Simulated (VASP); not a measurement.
# In6NCl3 (Fm-3m) in VASP: single point with PBE

Aim: the single point of In6NCl3 with PBE.

Program: VASP 6.6.1. These are calculated values, not measurements. Logs are shortened: lines on timing, memory, paths and dates and some standing lists are left out, and cuts for length are marked.

### 1 The cell of the first run

Symmetry: Fm-3m, No. 225, cubic system. Conventional cell: a = 9.868 Å, b = 9.868 Å, c = 9.868 Å, α = 90.00°, β = 90.00°, γ = 90.00°. Cl (site symmetry m-3m) has 6 In at 3.13 Å within 4.1 Å. Within 4.7 Å of Cl (site symmetry -43m) lie 12 In at 3.55 Å and 4 N at 4.27 Å and 4 Cl at 4.27 Å. N (site symmetry m-3m) has 6 In at 1.80 Å within 2.4 Å. Within 2.4 Å of In (site symmetry 4mm) lie 1 N at 1.80 Å.

### 2 Single point, PBE

The input, INCAR:

```
SYSTEM = In6NCl3
PREC = Accurate
ENCUT = 600
EDIFF = 1E-6
ISMEAR = -1
SIGMA = 0.1497
LREAL = .False.
LASPH = .True.
NELM = 120
ALGO = Normal
ISIF = 2
LWAVE = .False.
LCHARG = .False.
GGA = PE
NBANDS = 63
GGA_COMPAT = .False.
```

The input, KPOINTS:

```
regular mesh
0
Gamma
  3 3 3
  0 0 0
```

The input, POSCAR:

```
In6NCl3
1.0
    0.0000000000      4.9337650000      4.9337650000
    4.9337650000      0.0000000000      4.9337650000
    4.9337650000      4.9337650000      0.0000000000
Cl N In
3 1 6
Direct
    0.0000000000      0.0000000000      0.0000000000
    0.7500000000      0.7500000000      0.7500000000
    0.2500000000      0.2500000000      0.2500000000
    0.5000000000      0.5000000000      0.5000000000
    0.3176000000      0.6824000000      0.3176000000
    0.3176000000      0.6824000000      0.6824000000
    0.6824000000      0.3176000000      0.6824000000
    0.6824000000      0.3176000000      0.3176000000
    0.3176000000      0.3176000000      0.6824000000
    0.6824000000      0.6824000000      0.3176000000
```

Potentials or basis: VASP PAW PBE potentials, release 64 (Cl, N, In_d).

Started as:

```sh
> cat potpaw_PBE.64/Cl/POTCAR potpaw_PBE.64/N/POTCAR potpaw_PBE.64/In_d/POTCAR > POTCAR
> mpirun -np 1 vasp_std > vasp.out
```

OUTCAR:

```text
SYSTEM = In6NCl3
   PREC = Accurate
   ENCUT = 600
   EDIFF = 1E-6
   ISMEAR = -1
   LREAL = .False.
   LASPH = .True.
   NELM = 120
   ISIF = 2
   GGA = PE

 ion  position               nearest neighbor table
   1  0.000  0.000  0.000-   5 3.13   6 3.13   7 3.13   8 3.13   9 3.13  10 3.13
   2  0.750  0.750  0.750-
   3  0.250  0.250  0.250-
   4  0.500  0.500  0.500-   5 1.80   6 1.80   7 1.80   8 1.80   9 1.80  10 1.80
   5  0.318  0.682  0.318-   4 1.80   6 2.55   8 2.55   9 2.55  10 2.55   1 3.13   7 3.60
   6  0.318  0.682  0.682-   4 1.80   5 2.55   7 2.55   9 2.55  10 2.55   1 3.13   8 3.60
   7  0.682  0.318  0.682-   4 1.80   6 2.55   8 2.55   9 2.55  10 2.55   1 3.13   5 3.60
   8  0.682  0.318  0.318-   4 1.80   5 2.55   7 2.55   9 2.55  10 2.55   1 3.13   6 3.60
   9  0.318  0.318  0.682-   4 1.80   5 2.55   6 2.55   7 2.55   8 2.55   1 3.13  10 3.60
  10  0.682  0.682  0.318-   4 1.80   5 2.55   6 2.55   7 2.55   8 2.55   1 3.13   9 3.60

  LATTYP: Found a face centered cubic cell.
 ALAT       =     9.8675300000

  Lattice vectors:

 A1 = (   0.0000000000,   4.9337650000,   4.9337650000)
 A2 = (   4.9337650000,   0.0000000000,   4.9337650000)
 A3 = (   4.9337650000,   4.9337650000,   0.0000000000)

Analysis of symmetry for initial positions (statically):
=====================================================================
 Subroutine PRICEL returns:
 Original cell was already a primitive cell.

 Routine SETGRP: Setting up the symmetry group for a
 face centered cubic supercell.

 Subroutine GETGRP returns: Found 48 space group operations
 (whereof 48 operations were pure point group operations)
 out of a pool of 48 trial point group operations.

The static configuration has the point symmetry O_h .

Analysis of symmetry for dynamics (positions and initial velocities):
=====================================================================
 Subroutine PRICEL returns:
 Original cell was already a primitive cell.

 Routine SETGRP: Setting up the symmetry group for a
 face centered cubic supercell.

 Subroutine GETGRP returns: Found 48 space group operations
 (whereof 48 operations were pure point group operations)
 out of a pool of 48 trial point group operations.

The dynamic configuration has the point symmetry O_h .

 Subroutine INISYM returns: Found 48 space group operations
 (whereof 48 operations are pure point group operations),
 and found     1 'primitive' translations

----------------------------------------------------------------------------------------

                                     Primitive cell

  volume of cell :     240.1958

  direct lattice vectors                    reciprocal lattice vectors
     0.000000000  4.933765000  4.933765000    -0.101342484  0.101342484  0.101342484
     4.933765000  0.000000000  4.933765000     0.101342484 -0.101342484  0.101342484
     4.933765000  4.933765000  0.000000000     0.101342484  0.101342484 -0.101342484

  length of vectors
     6.977397377  6.977397377  6.977397377     0.175530331  0.175530331  0.175530331

  position of ions in fractional coordinates (direct lattice)
     0.000000000  0.000000000  0.000000000
     0.750000000  0.750000000  0.750000000
     0.250000000  0.250000000  0.250000000
     0.500000000  0.500000000  0.500000000
     0.317600000  0.682400000  0.317600000
     0.317600000  0.682400000  0.682400000
     0.682400000  0.317600000  0.682400000
     0.682400000  0.317600000  0.317600000
     0.317600000  0.317600000  0.682400000
     0.682400000  0.682400000  0.317600000

  ion indices of the primitive-cell ions
   primitive index   ion index
                 1           1
                 2           2
                 3           3
                 4           4
                 5           5
                 6           6
                 7           7
                 8           8
                 9           9
                10          10

----------------------------------------------------------------------------------------

 KPOINTS: regular mesh

Automatic generation of k-mesh.
 Grid dimensions read from file:
 generate k-points for:    3    3    3

 Generating k-lattice:

  Cartesian coordinates                     Fractional coordinates (reciprocal lattice)
    -0.033780828  0.033780828  0.033780828     0.333333333  0.000000000  0.000000000
     0.033780828 -0.033780828  0.033780828     0.000000000  0.333333333  0.000000000
     0.033780828  0.033780828 -0.033780828     0.000000000  0.000000000  0.333333333

  Length of vectors
     0.058510110  0.058510110  0.058510110

  Shift w.r.t. Gamma in fractional coordinates (k-lattice)
     0.000000000  0.000000000  0.000000000

 Subroutine IBZKPT returns following result:
 ===========================================

 Found      4 irreducible k-points:

 Following reciprocal coordinates:
            Coordinates               Weight
  0.000000  0.000000  0.000000      1.000000
  0.333333  0.000000  0.000000      8.000000
  0.333333  0.333333  0.000000      6.000000
 -0.333333  0.333333  0.000000     12.000000
   k-points           NKPTS =      4   k-points in BZ     NKDIM =      4   number of bands    NBANDS=     63
   number of dos      NEDOS =    301   number of ions     NIONS =     10
   total plane-waves  NPLWV = 175616
   dimension x,y,z NGX =    56 NGY =   56 NGZ =   56
   dimension x,y,z NGXF=   112 NGYF=  112 NGZF=  112
   ions per type =               3   1   6
   NGX,Y,Z   is equivalent  to a cutoff of  13.34, 13.34, 13.34 a.u.
   NGXF,Y,Z  is equivalent  to a cutoff of  26.69, 26.69, 26.69 a.u.
 SYSTEM =  In6NCl3
   PREC   = accura    normal or accurate (medium, high low for compatibility)
   ISTART =      0    job   : 0-new  1-cont  2-samecut
   ICHARG =      2    charge: 1-file 2-atom 10-const
   ISPIN  =      1    spin polarized calculation?
   LNONCOLLINEAR =      F non collinear calculations
   LSORBIT =      F    spin-orbit coupling
   LASPH  =      T    aspherical Exc in radial PAW
   ENCUT  =  600.0 eV  44.10 Ry    6.64 a.u.  13.94 13.94 13.94*2*pi/ulx,y,z
   NELM   =    120;   NELMIN=  2; NELMDL= -5     # of ELM steps
   EDIFF  = 0.1E-05   stopping-criterion for ELM
   LREAL  =      F    real-space projection
   EDIFFG = 0.1E-04   stopping-criterion for IOM
   NSW    =      0    number of steps for IOM
   IBRION =     -1    ionic relax: 0-MD 1-quasi-New 2-CG
   NFREE  =      0    steps in history (QN), initial steepest desc. (CG)
   ISIF   =      2    stress and relaxation
   ISYM   =      2    0-nonsym 1-usesym 2-fastsym
   POTIM  = 0.5000    time-step for ionic-motion
   TEBEG  =    0.0;   TEEND  =   0.0 temperature during run
   PSTRESS=    0.0 pullay stress
   NELECT =     104.0000    total number of electrons
   NUPDOWN=      -1.0000    fix difference up-down
   EMIN   =  10.00;   EMAX   =-10.00  energy-range for DOS
   EFERMI =   0.00;   METHOD = LEGACY
   ISMEAR =    -1;   SIGMA  =   0.15  broadening in eV -4-tet -1-fermi 0-gaus
   EFERMI_NEDOS =   21; number of points for ismear=-14 and -15
   IALGO  =     38    algorithm
   IMIX   =      4    mixing-type and parameters
     AMIX     =   0.40;   BMIX     =  1.00
     AMIX_MAG =   1.60;   BMIX_MAG =  1.00
  volume/ion in A,a.u.               =      24.02       162.09
  Fermi-wavevector in a.u.,A,eV,Ry     =   1.238504  2.340434 20.869877  1.533893
  Thomas-Fermi vector in A             =   2.373027
   LORBIT       =      0    0 simple, 1 ext, 2 COOP (PROOUT), +10 PAW based schemes
   GGA     = PE    functional components
   LHFCALC =     F    Hartree Fock is set to
   AEXX    =    0.0000 exact exchange contribution
   IVDW    =     0    specifies the selected vdW correction
   LEPSILON=     F    determine dielectric tensor
   LRPA    =     F    only Hartree local field effects (RPA)
 non-spin polarized calculation
  energy-cutoff  :      600.00
  volume of cell :      240.20
 maximum number of plane-waves:      8030
   NGX = 27   NGY = 27   NGZ = 27

 number of electron     103.9999975 magnetization

 Free energy of the ion-electron system (eV)
  ---------------------------------------------------
  ext. energy  EPLUGINS =         0.00000000
  ---------------------------------------------------
  free energy    TOTEN  =        -5.37282674 eV

  energy without entropy =       -4.63345784  energy(sigma->0) =       -5.00314229

 E-fermi :   5.1613     XC(G=0):  -9.4241

 val. band max:        5.1126649551   @ k =   0.0000   0.0000   0.0000
 cond. band min:       5.2095654287   @ k =   0.3333   0.3333   0.0000
 fundamental gap:      0.0969004736
 Fermi energy:         5.1612770757

 k-point     1 :       0.0000    0.0000    0.0000
  band No.  band energies     occupation
      1     -18.1837      2.00000
      2     -12.2888      2.00000
      3     -12.2888      2.00000
      4     -12.2888      2.00000
      5     -11.0774      2.00000
      6     -11.0774      2.00000
[... 55 lines left out ...]
     62      10.2163      0.00000
     63      12.3489      0.00000

 k-point     2 :       0.3333    0.0000    0.0000
  band No.  band energies     occupation
      1     -18.1829      2.00000
      2     -12.2944      2.00000
      3     -12.2849      2.00000
      4     -12.2849      2.00000
      5     -11.0754      2.00000
      6     -11.0740      2.00000
[... 55 lines left out ...]
     62      10.4789      0.00000
     63      12.3963      0.00000

 k-point     3 :       0.3333    0.3333    0.0000
  band No.  band energies     occupation
      1     -18.1827      2.00000
      2     -12.2862      2.00000
      3     -12.2862      2.00000
      4     -12.2861      2.00000
      5     -11.0768      2.00000
      6     -11.0716      2.00000
[... 55 lines left out ...]
     62      10.1859      0.00000
     63      11.8383      0.00000

 k-point     4 :      -0.3333    0.3333    0.0000
  band No.  band energies     occupation
      1     -18.1824      2.00000
      2     -12.2900      2.00000
      3     -12.2843      2.00000
      4     -12.2836      2.00000
      5     -11.0741      2.00000
      6     -11.0719      2.00000
[... 55 lines left out ...]
     62      10.9448      0.00000
     63      11.6731      0.00000

------------------------ aborting loop because EDIFF is reached ----------------------------------------

  FORCE on cell =-STRESS in cart. coord.  units (eV):
  Direction    XX          YY          ZZ          XY          YZ          ZX
  --------------------------------------------------------------------------------------
  -------------------------------------------------------------------------------------
  Total       67.9794318     67.9794318     67.9794318      0.0000000     -0.0000000     -0.0000000
  in kB      453.4430372    453.4430372    453.4430372      0.0000000     -0.0000000     -0.0000000
  external PRESSURE =     453.4430372 kB  Pullay stress =       0.0000000 kB

 VOLUME and BASIS-vectors are now :
 -----------------------------------------------------------------------------
  energy-cutoff  :      600.00
  volume of cell :      240.20
      direct lattice vectors                 reciprocal lattice vectors
     0.000000000  4.933765000  4.933765000    -0.101342484  0.101342484  0.101342484
     4.933765000  0.000000000  4.933765000     0.101342484 -0.101342484  0.101342484
     4.933765000  4.933765000  0.000000000     0.101342484  0.101342484 -0.101342484

 POSITION                                       TOTAL-FORCE (eV/Angst)
 -----------------------------------------------------------------------------------
      0.00000      0.00000      0.00000        -0.000000     -0.000000      0.000000
      7.40065      7.40065      7.40065        -0.000000     -0.000000      0.000000
      2.46688      2.46688      2.46688        -0.000000     -0.000000      0.000000
      4.93377      4.93377      4.93377        -0.000000     -0.000000      0.000000
      4.93377      3.13393      4.93377        -0.000000    -19.400781      0.000000
      6.73360      4.93377      4.93377        19.400781     -0.000000      0.000000
      4.93377      6.73360      4.93377        -0.000000     19.400781      0.000000
      3.13393      4.93377      4.93377       -19.400781     -0.000000      0.000000
      4.93377      4.93377      3.13393        -0.000000     -0.000000    -19.400781
      4.93377      4.93377      6.73360        -0.000000     -0.000000     19.400781
 -----------------------------------------------------------------------------------
    total drift:                                0.000000      0.000000      0.000000

  FREE ENERGIE OF THE ION-ELECTRON SYSTEM (eV)
  ---------------------------------------------------
  free  energy   TOTEN  =        -5.3728267416 eV

  energy  without entropy=       -4.6334578387  energy(sigma->0) =       -5.00314229
```

Wall time 2.9 min (1 thread of Intel Xeon 8481C, shared host); peak memory 0.45 GiB.

Results:

| Property | Result |
| --- | --- |
| Free energy | -5.3728 eV |
| Pressure | 45.3 GPa |
| Largest force | 19.401 eV/Å |
| Band gap on the k mesh | zero (bands 52 and 53 overlap by 0.15 eV) |

Forces on the atoms (eV/Å):
```
Cl    0.000   0.000   0.000
Cl    0.000   0.000   0.000
Cl    0.000   0.000   0.000
N     0.000   0.000   0.000
In    0.000 -19.401   0.000
In   19.401   0.000   0.000
In    0.000  19.401   0.000
In  -19.401   0.000   0.000
In    0.000   0.000 -19.401
In    0.000   0.000  19.401
```

Caveat: the k points lie up to 0.37 Å⁻¹ apart; spin-orbit coupling is left out, which moves the levels of the heavy elements; forces of over 1 eV/Å act on the atoms, so gaps and moduli don't describe the material at rest.

The gap in the log of VASP goes by the Fermi energy; the results here count the filled bands.